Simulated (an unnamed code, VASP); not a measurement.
# HBr: VASP beside the unnamed code

Contents of INCAR:

```
SYSTEM = HBr
PREC     = Accurate       ! precision mode
ENCUT    = 1230           ! plane-wave cutoff, eV
EDIFF    = 1E-7           ! SCF threshold, eV
ISMEAR   = 0              ! smearing method
SIGMA    = 0.1            ! smearing width, eV
LREAL    = .FALSE.        ! projectors in reciprocal space
LASPH    = .TRUE.         ! aspherical terms in the spheres
NELM     = 120            ! most SCF steps
ALGO     = Normal         ! electronic algorithm
ISIF     = 3              ! what is computed and relaxed
LWAVE    = .FALSE.        ! write WAVECAR
LCHARG   = .FALSE.        ! write CHGCAR
IBRION   = 2              ! ionic algorithm
NSW      = 100            ! ionic steps
EDIFFG   = -0.05          ! ionic threshold
GGA_COMPAT= .FALSE.      
NELMIN   = 4
```

File KPOINTS:

```
Automatic mesh
0
G
  6 6 6
  0 0 0
```

Contents of POSCAR:

```
HBr
1.0
    0.0000000000      2.8200000000      3.0315000000
    2.7775000000      0.0000000000      3.0315000000
    2.7775000000      2.8200000000      0.0000000000
H Br
1 1
Direct
    0.0000000000      0.0000000000      0.0000000000
    0.5000000000      0.5000000000      0.5000000000
```

Input for the unnamed code:

```yaml
crystal:
  lattice:
    - [0.0, 2.82, 3.0315]
    - [2.7775, 0.0, 3.0315]
    - [2.7775, 2.82, 0.0]
  atoms:
    - { symbol: H, position: [0.0, 0.0, 0.0] }
    - { symbol: Br, position: [0.5, 0.5, 0.5] }
basis:
  ecutwfc: 420
kpoints:
  mp_grid: { grid: [6, 6, 6] }
hamiltonian:
  xc: lda
scf:
  occupations: { method: gaussian, width: 0.1 }
output:
  forces: true
  stress: true
  eigenvalues: true
relax:
  adjacent_minimum: "off"
  f_tol: 0.05
  max_steps: 80
  cell: { stress_tol: 0.5 }
```

Alike in both runs: task relaxation of cell and atoms; functional LDA; k mesh 6 × 6 × 6; occupations gaussian, width 0.1 eV; no spin polarisation.

|  | VASP | unnamed code |
| --- | --- | --- |
| version | VASP 6.6.1 | unnamed code |
| potentials or method | VASP PAW LDA potentials, release 64 (H_h, Br), cutoff 1230 eV | scalar-relativistic, plane waves, PAW |
| valence electrons in the cell | 8 | 8 |

|  | VASP | unnamed code | unnamed code less VASP |
| --- | --- | --- | --- |
| gap on the k mesh at the Fermi level, each at its own relaxed structure (eV) | 0.67 | 0.70 | +0.030 |
| relaxed volume (Å³/atom) | 19.43 | 19.49 | +0.058 |
| relaxed length of the cell vector where the two differ most in proportion (Å) | 3.789 | 3.809 | +0.0197 |

LDA's correlation is that of Perdew and Zunger in VASP and of Perdew and Wang (1992) in the unnamed code.

Noted on VASP's run: the volume moved by over 15 %.

Time and hardware:

|  | VASP | unnamed code |
| --- | --- | --- |
| wall time | not given | 17 s |
| run on | 1 core | 1 thread |
| processor | Intel Xeon 6975P-C (Granite Rapids) | Intel Xeon 6975P-C (Granite Rapids) |
| launch command | `mpirun -np 1 vasp_std > vasp.out` | `dft run input.yaml --threads 1 --pin off --max-ram 3072MiB --backend cpu --events-out ev --progress --plain --runs-dir out` |

Each time is that of a single run on a host shared with other jobs, which can slow it. The unnamed code's time covers its whole relaxation, of 19 steps. The unnamed code was a development build. These times show the scale of the cost.
